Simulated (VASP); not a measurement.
Here is a VASP 6.6.1 calculation.

The input INCAR:

```
PREC = Accurate
ENCUT = 400
EDIFF = 1E-6
ISMEAR = 0
SIGMA = 0.1
LREAL = F
LASPH = T
NELM = 120
ALGO = Normal
ISIF = 2
LWAVE = F
LCHARG = F
GGA = PE
NBANDS = 94
GGA_COMPAT = F
NELMDL = -8
```

KPOINTS

```
Automatic mesh
0
Gamma
  6 6 1
```

File POSCAR:

```
HPt16
1.0
    5.5493740200      0.0000000000      0.0000000000
    2.7746870100      4.8058988800      0.0000000000
    0.0000000000      0.0000000000     19.7965673700
Pt H
16 1
Direct
    0.0000000000      0.0000000000      0.3283397510
    0.5000000000      0.0000000000      0.3283397510
    0.0000000000      0.5000000000      0.3283397510
    0.5000000000      0.5000000000      0.3283397510
    0.1666666667      0.1666666667      0.4427799170
    0.6666666667      0.1666666667      0.4427799170
    0.1666666667      0.6666666667      0.4427799170
    0.6666666667      0.6666666667      0.4427799170
    0.8333333333      0.3333333333      0.5572200830
    0.3333333333      0.3333333333      0.5572200830
    0.8333333333      0.8333333333      0.5572200830
    0.3333333333      0.8333333333      0.5572200830
    0.0000000000      0.0000000000      0.6716602490
    0.5000000000      0.0000000000      0.6716602490
    0.0000000000      0.5000000000      0.6716602490
    0.5000000000      0.5000000000      0.6716602490
    0.0833333333      0.0833333333      0.7651107935
```

Potentials or basis: VASP PAW PBE potentials, release 64 (Pt, H).

Command:

```sh
$ cat potpaw_PBE.64/Pt/POTCAR potpaw_PBE.64/H/POTCAR > POTCAR
$ mpirun -np 1 vasp_std > vasp.out
```

(1) Predict the largest force.

(2) What does it give for the band gap on the k mesh?

## Answers

(1) 3.009 eV/Å.

(2) zero (an odd number of electrons rules out a gap without spin polarisation).

Caveat: there is no dipole correction, which matters where the two faces differ; spin-orbit coupling is left out, which moves the levels of the heavy elements.

Timing: the PBE single point behind this (17 atoms in its input) took 30 min of wall time on one MPI rank of Intel Xeon 8259CL. The host was shared, so the time is rough.
